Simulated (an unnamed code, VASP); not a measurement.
Two plane-wave programs on NaCd2InF6

Contents of POSCAR:

```
NaCd2InF6
1.0
    0.0000000000      4.0593810000      4.0593810000
    4.0593810000      0.0000000000      4.0593810000
    4.0593810000      4.0593810000      0.0000000000
Cd In Na F
2 1 1 6
Direct
    0.2500000000      0.2500000000      0.2500000000
    0.7500000000      0.7500000000      0.7500000000
    0.0000000000      0.0000000000      0.0000000000
    0.5000000000      0.5000000000      0.5000000000
    0.7710000000      0.2290000000      0.2290000000
    0.2290000000      0.7710000000      0.2290000000
    0.2290000000      0.7710000000      0.7710000000
    0.7710000000      0.2290000000      0.7710000000
    0.2290000000      0.2290000000      0.7710000000
    0.7710000000      0.7710000000      0.2290000000
```

File INCAR.step1:

```
ALGO     = Normal         # electronic algorithm
EDIFF    = 1E-4           # SCF threshold, eV
ENCUT    = 520            # plane-wave cutoff, eV
GGA      = PE             # functional
ISMEAR   = -1             # smearing method
LASPH    = T              # aspherical terms in the spheres
LCHARG   = F              # write CHGCAR
LREAL    = F              # projectors in reciprocal space
LWAVE    = T              # write WAVECAR
NBANDS   = 54             # bands
NELM     = 100            # most SCF steps
PREC     = Accurate       # precision mode
SIGMA    = 0.1            # smearing width, eV
```

Contents of INCAR.step2:

```
ALGO     = Normal         # electronic algorithm
EDIFF    = 1E-7           # SCF threshold, eV
ENCUT    = 520            # plane-wave cutoff, eV
ISIF     = 2              # what is computed and relaxed
ISMEAR   = -1             # smearing method
ISTART   = 1            
LASPH    = T              # aspherical terms in the spheres
LCHARG   = F              # write CHGCAR
LMIXTAU  = T            
LREAL    = F              # projectors in reciprocal space
LWAVE    = F              # write WAVECAR
METAGGA  = R2SCAN         # meta-GGA
NBANDS   = 54             # bands
NELM     = 100            # most SCF steps
PREC     = Accurate       # precision mode
SIGMA    = 0.1            # smearing width, eV
```

File KPOINTS:

```
k-points
0
Gamma
  7 7 7
```

Input for the unnamed code:

```yaml
crystal:
  lattice:
    - [0.0, 4.059381, 4.059381]
    - [4.059381, 0.0, 4.059381]
    - [4.059381, 4.059381, 0.0]
  atoms:
    - { symbol: Cd, position: [0.25, 0.25, 0.25] }
    - { symbol: Cd, position: [0.75, 0.75, 0.75] }
    - { symbol: In, position: [0.0, 0.0, 0.0] }
    - { symbol: Na, position: [0.5, 0.5, 0.5] }
    - { symbol: F, position: [0.771, 0.229, 0.229] }
    - { symbol: F, position: [0.229, 0.771, 0.229] }
    - { symbol: F, position: [0.229, 0.771, 0.771] }
    - { symbol: F, position: [0.771, 0.229, 0.771] }
    - { symbol: F, position: [0.229, 0.229, 0.771] }
    - { symbol: F, position: [0.771, 0.771, 0.229] }
  symmetry: { tolerance: 0.0003 }
kpoints:
  mp_grid: { grid: [7, 7, 7], shift: [0, 0, 0] }
  band_path:
    path:
      - [0.0, 0.0, 0.0]
      - [0.5, 0.0, 0.5]
      - [0.625, 0.25, 0.625]
      - [0.375, 0.375, 0.75]
      - [0.0, 0.0, 0.0]
      - [0.5, 0.5, 0.5]
      - [0.5, 0.25, 0.75]
      - [0.5, 0.0, 0.5]
    npoints: 8
magnetization:
  spin_polarized: false
scf:
  occupations: { method: fermi_dirac }
  lower_state_search: "off"
  max_iter: 200
hamiltonian:
  pseudopotentials: { kind: paw }
  xc: r2scan
basis:
  ecutwfc: 500
  fft_grid_basis: typed
output:
  forces: true
  stress: true
  eigenvalues: true
  bader: true
  populations: true
  elf: true
  write_potential: true
  volumetric_format: npy
  dos:
    e_range: [-12, 8]
    de: 0.05
    projected: { site_lists: { Cd: [Cd], F: [F], In: [In], Na: [Na] } }
checkpoint:
  read: saved_state
```

Alike in both runs: task single point; functional r2SCAN; k mesh 7 × 7 × 7; no spin polarisation.

```csv
,VASP,unnamed code
version,VASP 6.6.1,unnamed code
potentials or method,"VASP PAW PBE potentials, release 64 (Cd, In_d, Na_pv, F)",PAW plane waves
plane-wave cutoff (eV),520,500
occupations,"fermi-dirac, width 0.1 eV",fermi-dirac
valence electrons in the cell,86,104
```

```tsv
	VASP	unnamed code	unnamed code less VASP
pressure (GPa)	27.7	26.7	-0.94
rms of the force components (eV/Å)	2.685	2.556	-0.1296
```

VASP's potentials were made for PBE, not for r2SCAN. Atom by atom the forces differ by 0.130 eV/Å (rms over components). VASP's potentials hold 86 valence electrons a cell and the unnamed code's 104, so a difference there can come from the potentials and not from the codes.
